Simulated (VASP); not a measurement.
# NaTmI4 (F-43m) in VASP: further runs

Runs on NaTmI4. Level: PBE. Tasks: single point, relaxation of cell and atoms.

Everything below comes from runs of VASP 6.6.1. Logs are shortened: lines on timing, memory, paths and dates and some standing lists are left out, and cuts for length are marked.

### 1 The cell of the first run

Symmetry: F-43m, No. 216, cubic system. Conventional cell: a = 9.870 Å, b = 9.870 Å, c = 9.870 Å, α = 90.00°, β = 90.00°, γ = 90.00°. Na (site symmetry -43m) has 12 I at 4.09 Å and 4 Tm at 4.27 Å within 5.4 Å. Tm (site symmetry -43m) has 12 I at 4.09 Å and 4 Na at 4.27 Å within 5.4 Å. Within 4.6 Å of I (site symmetry 3m) lie 6 I at 3.49 Å and 3 Na at 4.09 Å and 3 Tm at 4.09 Å.

The cell was built from a structure type or drawn by symmetry, and may not be a known phase.

### 2 Single point, PBE

Contents of INCAR:

```
  PREC = Accurate
  ENCUT = 500
  EDIFF = 1E-6
  ISMEAR = 0
  SIGMA = 0.1
  LREAL = F
  LASPH = T
  NELM = 200
  ALGO = Normal
  ISIF = 2
  LWAVE = F
  LCHARG = F
  GGA = PE
  NBANDS = 31
  GGA_COMPAT = F
  LMAXMIX = 6
```

Contents of KPOINTS:

```
regular mesh
0
Gamma
  4 4 4
```

Contents of POSCAR:

```
NaTmI4
1.0
    0.0000000000      4.9347983600      4.9347983600
    4.9347983600      0.0000000000      4.9347983600
    4.9347983600      4.9347983600      0.0000000000
Na Tm I
1 1 4
Direct
    0.2500000000      0.2500000000      0.2500000000
    0.0000000000      0.0000000000      0.0000000000
    0.6248739500      0.1253781600      0.6248739500
    0.6248739500      0.6248739500      0.1253781600
    0.6248739500      0.6248739500      0.6248739500
    0.1253781600      0.6248739500      0.6248739500
```

Potentials or basis: VASP PAW PBE potentials, release 64 (Na_pv, Tm_3, I), 4f in core.

Command:

```bash
> cat potpaw_PBE.64/Na_pv/POTCAR potpaw_PBE.64/Tm_3/POTCAR potpaw_PBE.64/I/POTCAR > POTCAR
> mpirun -np 1 vasp_std > vasp.out
```

OUTCAR:

```text
PREC = Accurate
   ENCUT = 500
   EDIFF = 1E-6
   ISMEAR = 0
   LREAL = F
   LASPH = T
   NELM = 200
   ISIF = 2
   GGA = PE

 ion  position               nearest neighbor table
   1  0.250  0.250  0.250-
   2  0.000  0.000  0.000-
   3  0.625  0.125  0.625-   4 3.49   5 3.49   6 3.49   6 3.49   4 3.49   5 3.49
   4  0.625  0.625  0.125-   3 3.49   5 3.49   6 3.49   3 3.49   6 3.49   5 3.49
   5  0.625  0.625  0.625-   3 3.49   4 3.49   6 3.49   6 3.49   3 3.49   4 3.49
   6  0.125  0.625  0.625-   3 3.49   4 3.49   5 3.49   3 3.49   4 3.49   5 3.49

  LATTYP: Found a face centered cubic cell.
 ALAT       =     9.8695967200

  Lattice vectors:

 A1 = (   0.0000000000,   4.9347983600,   4.9347983600)
 A2 = (   4.9347983600,   0.0000000000,   4.9347983600)
 A3 = (   4.9347983600,   4.9347983600,   0.0000000000)

Analysis of symmetry for initial positions (statically):
=====================================================================
 Subroutine PRICEL returns:
 Original cell was already a primitive cell.

 Routine SETGRP: Setting up the symmetry group for a
 face centered cubic supercell.

 Subroutine GETGRP returns: Found 24 space group operations
 (whereof 24 operations were pure point group operations)
 out of a pool of 48 trial point group operations.

The static configuration has the point symmetry T_d .

Analysis of symmetry for dynamics (positions and initial velocities):
=====================================================================
 Subroutine PRICEL returns:
 Original cell was already a primitive cell.

 Routine SETGRP: Setting up the symmetry group for a
 face centered cubic supercell.

 Subroutine GETGRP returns: Found 24 space group operations
 (whereof 24 operations were pure point group operations)
 out of a pool of 48 trial point group operations.

The dynamic configuration has the point symmetry T_d .

 Subroutine INISYM returns: Found 24 space group operations
 (whereof 24 operations are pure point group operations),
 and found     1 'primitive' translations

----------------------------------------------------------------------------------------

                                     Primitive cell

  volume of cell :     240.3467

  direct lattice vectors                    reciprocal lattice vectors
     0.000000000  4.934798360  4.934798360    -0.101321262  0.101321262  0.101321262
     4.934798360  0.000000000  4.934798360     0.101321262 -0.101321262  0.101321262
     4.934798360  4.934798360  0.000000000     0.101321262  0.101321262 -0.101321262

  length of vectors
     6.978858768  6.978858768  6.978858768     0.175493575  0.175493575  0.175493575

  position of ions in fractional coordinates (direct lattice)
     0.250000000  0.250000000  0.250000000
     0.000000000  0.000000000  0.000000000
     0.624873950  0.125378160  0.624873950
     0.624873950  0.624873950  0.125378160
     0.624873950  0.624873950  0.624873950
     0.125378160  0.624873950  0.624873950

  ion indices of the primitive-cell ions
   primitive index   ion index
                 1           1
                 2           2
                 3           3
                 4           4
                 5           5
                 6           6

----------------------------------------------------------------------------------------

 KPOINTS: regular mesh

Automatic generation of k-mesh.
 Grid dimensions read from file:
 generate k-points for:    4    4    4

 Generating k-lattice:

  Cartesian coordinates                     Fractional coordinates (reciprocal lattice)
    -0.025330316  0.025330316  0.025330316     0.250000000  0.000000000  0.000000000
     0.025330316 -0.025330316  0.025330316     0.000000000  0.250000000  0.000000000
     0.025330316  0.025330316 -0.025330316     0.000000000  0.000000000  0.250000000

  Length of vectors
     0.043873394  0.043873394  0.043873394

  Shift w.r.t. Gamma in fractional coordinates (k-lattice)
     0.000000000  0.000000000  0.000000000

 Subroutine IBZKPT returns following result:
 ===========================================

 Found      8 irreducible k-points:

 Following reciprocal coordinates:
            Coordinates               Weight
  0.000000  0.000000  0.000000      1.000000
  0.250000  0.000000  0.000000      8.000000
  0.500000  0.000000  0.000000      4.000000
  0.250000  0.250000  0.000000      6.000000
  0.500000  0.250000  0.000000     24.000000
 -0.250000  0.250000  0.000000     12.000000
  0.500000  0.500000  0.000000      3.000000
 -0.250000  0.500000  0.250000      6.000000
   k-points           NKPTS =      8   k-points in BZ     NKDIM =      8   number of bands    NBANDS=     31
   number of dos      NEDOS =    301   number of ions     NIONS =      6
   total plane-waves  NPLWV = 157464
   dimension x,y,z NGX =    54 NGY =   54 NGZ =   54
   dimension x,y,z NGXF=   108 NGYF=  108 NGZF=  108
   ions per type =               1   1   4
   NGX,Y,Z   is equivalent  to a cutoff of  12.86, 12.86, 12.86 a.u.
   NGXF,Y,Z  is equivalent  to a cutoff of  25.73, 25.73, 25.73 a.u.
 SYSTEM =  unknown system
   PREC   = accura    normal or accurate (medium, high low for compatibility)
   ISTART =      0    job   : 0-new  1-cont  2-samecut
   ICHARG =      2    charge: 1-file 2-atom 10-const
   ISPIN  =      1    spin polarized calculation?
   LNONCOLLINEAR =      F non collinear calculations
   LSORBIT =      F    spin-orbit coupling
   LASPH  =      T    aspherical Exc in radial PAW
   ENCUT  =  500.0 eV  36.75 Ry    6.06 a.u.  12.72 12.72 12.72*2*pi/ulx,y,z
   NELM   =    200;   NELMIN=  2; NELMDL= -5     # of ELM steps
   EDIFF  = 0.1E-05   stopping-criterion for ELM
   LREAL  =      F    real-space projection
   EDIFFG = 0.1E-04   stopping-criterion for IOM
   NSW    =      0    number of steps for IOM
   IBRION =     -1    ionic relax: 0-MD 1-quasi-New 2-CG
   NFREE  =      0    steps in history (QN), initial steepest desc. (CG)
   ISIF   =      2    stress and relaxation
   ISYM   =      2    0-nonsym 1-usesym 2-fastsym
   POTIM  = 0.5000    time-step for ionic-motion
   TEBEG  =    0.0;   TEEND  =   0.0 temperature during run
   PSTRESS=    0.0 pullay stress
   NELECT =      44.0000    total number of electrons
   NUPDOWN=      -1.0000    fix difference up-down
   EMIN   =  10.00;   EMAX   =-10.00  energy-range for DOS
   EFERMI =   0.00;   METHOD = LEGACY
   ISMEAR =     0;   SIGMA  =   0.10  broadening in eV -4-tet -1-fermi 0-gaus
   EFERMI_NEDOS =   21; number of points for ismear=-14 and -15
   IALGO  =     38    algorithm
   IMIX   =      4    mixing-type and parameters
     AMIX     =   0.40;   BMIX     =  1.00
     AMIX_MAG =   1.60;   BMIX_MAG =  1.00
  volume/ion in A,a.u.               =      40.06       270.32
  Fermi-wavevector in a.u.,A,eV,Ry     =   0.929565  1.756623 11.756667  0.864091
  Thomas-Fermi vector in A             =   2.055861
   LORBIT       =      0    0 simple, 1 ext, 2 COOP (PROOUT), +10 PAW based schemes
   GGA     = PE    functional components
   LHFCALC =     F    Hartree Fock is set to
   AEXX    =    0.0000 exact exchange contribution
   IVDW    =     0    specifies the selected vdW correction
   LEPSILON=     F    determine dielectric tensor
   LRPA    =     F    only Hartree local field effects (RPA)
 non-spin polarized calculation
 Gauss-broadening in eV      SIGMA  =   0.10
  energy-cutoff  :      500.00
  volume of cell :      240.35
 maximum number of plane-waves:      6116
 NGX is ok and might be reduce to    54
   NGX = 25   NGY = 25   NGZ = 25

 number of electron      43.9999999 magnetization

 Free energy of the ion-electron system (eV)
  ---------------------------------------------------
  ext. energy  EPLUGINS =         0.00000000
  ---------------------------------------------------
  free energy    TOTEN  =       -10.73618638 eV

  energy without entropy =      -10.66713066  energy(sigma->0) =      -10.70165852

 E-fermi :   3.3706     XC(G=0):  -8.0678

 val. band max:        3.3604677396   @ k =  -0.2500   0.2500   0.0000
 cond. band min:       3.4107051473   @ k =   0.2500   0.2500   0.0000
 fundamental gap:      0.0502374077
 Fermi energy:         3.3706035735

 k-point     1 :       0.0000    0.0000    0.0000
  band No.  band energies     occupation
      1     -25.0826      2.00000
      2     -25.0826      2.00000
      3     -25.0826      2.00000
      4     -22.3950      2.00000
      5     -22.3950      2.00000
      6     -22.3950      2.00000
[... 23 lines left out ...]
     30       5.6401      0.00000
     31       5.6401      0.00000

 k-point     2 :       0.2500    0.0000    0.0000
  band No.  band energies     occupation
      1     -25.0827      2.00000
      2     -25.0826      2.00000
      3     -25.0826      2.00000
      4     -22.3950      2.00000
      5     -22.3950      2.00000
      6     -22.3950      2.00000
[... 23 lines left out ...]
     30       6.1807      0.00000
     31       6.1807      0.00000

 k-point     3 :       0.5000    0.0000    0.0000
  band No.  band energies     occupation
      1     -25.0827      2.00000
      2     -25.0826      2.00000
      3     -25.0826      2.00000
      4     -22.3950      2.00000
      5     -22.3950      2.00000
      6     -22.3950      2.00000
[... 23 lines left out ...]
     30       6.8648      0.00000
     31       6.9217      0.00000

 k-point     4 :       0.2500    0.2500    0.0000
  band No.  band energies     occupation
      1     -25.0827      2.00000
      2     -25.0826      2.00000
      3     -25.0826      2.00000
      4     -22.3950      2.00000
      5     -22.3950      2.00000
      6     -22.3950      2.00000
[... 23 lines left out ...]
     30       6.1830      0.00000
     31       6.1830      0.00000

 k-point     5 :       0.5000    0.2500    0.0000
  band No.  band energies     occupation
      1     -25.0827      2.00000
      2     -25.0826      2.00000
      3     -25.0826      2.00000
      4     -22.3950      2.00000
      5     -22.3950      2.00000
      6     -22.3950      2.00000
[... 23 lines left out ...]
     30       6.3591      0.00000
     31       6.9038      0.00000

 k-point     6 :      -0.2500    0.2500    0.0000
  band No.  band energies     occupation
      1     -25.0827      2.00000
      2     -25.0826      2.00000
      3     -25.0826      2.00000
      4     -22.3950      2.00000
      5     -22.3950      2.00000
      6     -22.3950      2.00000
[... 23 lines left out ...]
     30       6.2241      0.00000
     31       6.8626      0.00000

 k-point     7 :       0.5000    0.5000    0.0000
  band No.  band energies     occupation
      1     -25.0827      2.00000
      2     -25.0826      2.00000
      3     -25.0826      2.00000
      4     -22.3950      2.00000
      5     -22.3950      2.00000
      6     -22.3950      2.00000
[... 23 lines left out ...]
     30       6.9298      0.00000
     31       6.9298      0.00000

 k-point     8 :      -0.2500    0.5000    0.2500
  band No.  band energies     occupation
      1     -25.0827      2.00000
      2     -25.0827      2.00000
      3     -25.0826      2.00000
      4     -22.3950      2.00000
      5     -22.3950      2.00000
      6     -22.3950      2.00000
[... 23 lines left out ...]
     30       6.0801      0.00000
     31       6.8159      0.00000

------------------------ aborting loop because EDIFF is reached ----------------------------------------

  FORCE on cell =-STRESS in cart. coord.  units (eV):
  Direction    XX          YY          ZZ          XY          YZ          ZX
  --------------------------------------------------------------------------------------
  -------------------------------------------------------------------------------------
  Total        1.0578483      1.0578483      1.0578483     -0.0000000      0.0000000      0.0000000
  in kB        7.0517313      7.0517313      7.0517313     -0.0000000      0.0000000      0.0000000
  external PRESSURE =       7.0517313 kB  Pullay stress =       0.0000000 kB

 VOLUME and BASIS-vectors are now :
 -----------------------------------------------------------------------------
  energy-cutoff  :      500.00
  volume of cell :      240.35
      direct lattice vectors                 reciprocal lattice vectors
     0.000000000  4.934798360  4.934798360    -0.101321262  0.101321262  0.101321262
     4.934798360  0.000000000  4.934798360     0.101321262 -0.101321262  0.101321262
     4.934798360  4.934798360  0.000000000     0.101321262  0.101321262 -0.101321262

 POSITION                                       TOTAL-FORCE (eV/Angst)
 -----------------------------------------------------------------------------------
      2.46740      2.46740      2.46740        -0.000000     -0.000000     -0.000000
      0.00000      0.00000      0.00000        -0.000000     -0.000000     -0.000000
      3.70234      6.16725      3.70234        -0.029874      0.029874     -0.029874
      3.70234      3.70234      6.16725        -0.029874     -0.029874      0.029874
      6.16725      6.16725      6.16725         0.029874      0.029874      0.029874
      6.16725      3.70234      3.70234         0.029874     -0.029874     -0.029874
 -----------------------------------------------------------------------------------
    total drift:                               -0.000053     -0.000053     -0.000053

  FREE ENERGIE OF THE ION-ELECTRON SYSTEM (eV)
  ---------------------------------------------------
  free  energy   TOTEN  =       -10.7361863762 eV

  energy  without entropy=      -10.6671306584  energy(sigma->0) =      -10.70165852
```

Wall time 57 s (1 thread of AMD EPYC 9R45 (Zen 5), shared host); peak memory 0.38 GiB.

Results:

```
Free energy            : -10.7362 eV
Pressure               : 0.7 GPa
Largest force          : 0.052 eV/Å
Band gap on the k mesh : zero (bands 22 and 23 overlap by 0.25 eV)
```

Forces on the atoms (eV/Å):
```
Na   0.000  0.000  0.000
Tm   0.000  0.000  0.000
I   -0.030  0.030 -0.030
I   -0.030 -0.030  0.030
I    0.030  0.030  0.030
I    0.030 -0.030 -0.030
```

Caveat: spin-orbit coupling is left out, which moves the levels of the heavy elements; the 4f electrons are frozen in the core, so they carry no moment and show no levels; the run has no spin polarisation. Spin polarisation is off, so any magnetic state and its effect on volume and gap are missing.

### 3 Single point, PBE

This run uses another cell than the first one, of 41.81 Å³/atom.

Contents of INCAR:

```
SYSTEM = NaTmI4
PREC = Accurate ; ENCUT = 500
EDIFF = 1E-6 ; ISMEAR = 0
SIGMA = 0.1 ; LREAL = .False.
LASPH = .True. ; NELM = 200
ALGO = Normal ; ISIF = 2
LWAVE = .False. ; LCHARG = .False.
GGA = PE ; NBANDS = 31
GGA_COMPAT = .False. ; LMAXMIX = 6
```

Contents of KPOINTS:

```
Automatic mesh
0
Gamma
  8 8 8
  0 0 0
```

Contents of POSCAR:

```
NaTmI4
1.0
    0.0000000000      5.0056914244      5.0056914244
    5.0056914244      0.0000000000      5.0056914244
    5.0056914244      5.0056914244      0.0000000000
Na Tm I
1 1 4
Direct
    0.2500000000      0.2500000000      0.2500000000
    0.0000000000      0.0000000000      0.0000000000
    0.6255264082      0.1234207753      0.6255264082
    0.6255264082      0.6255264082      0.1234207753
    0.6255264082      0.6255264082      0.6255264082
    0.1234207753      0.6255264082      0.6255264082
```

Potentials or basis: VASP PAW PBE potentials, release 64 (Na_pv, Tm_3, I), 4f in core.

Command:

```bash
> cat potpaw_PBE.64/Na_pv/POTCAR potpaw_PBE.64/Tm_3/POTCAR potpaw_PBE.64/I/POTCAR > POTCAR
> mpirun -np 1 vasp_std > vasp.out
```

It took 3 min on 1 thread of AMD EPYC 9R45 (Zen 5), shared host; peak memory 0.49 GiB.

Results (log left out):

- Free energy: -10.7097 eV
- Pressure: 0.0 GPa
- Band gap on the k mesh: zero (bands 22 and 23 overlap by 0.32 eV)

Levels at points of the mesh, in eV from the Fermi level:
| k point | band 18 | band 19 | band 20 | band 21 | band 22 | band 23 | band 24 | band 25 | band 26 | band 27 |
| --- | --- | --- | --- | --- | --- | --- | --- | --- | --- | --- |
| (0.00, 0.00, 0.00) | -0.54 | -0.54 | -0.54 | 0.25 | 0.25 | 0.25 | 0.74 | 0.74 | 0.74 | 1.21 |
| (0.50, 0.00, 0.00) | -2.16 | -2.16 | -0.52 | -0.39 | 0.09 | 0.09 | 0.32 | 0.93 | 0.93 | 1.05 |
| (0.50, 0.50, 0.00) | -2.11 | -2.11 | -2.08 | 0.01 | 0.01 | 0.17 | 0.70 | 0.70 | 0.72 | 0.74 |

Caveat: spin-orbit coupling is left out, which moves the levels of the heavy elements; the 4f electrons are frozen in the core, so they carry no moment and show no levels; the run has no spin polarisation.

(Part 1 of 2 ends here.)
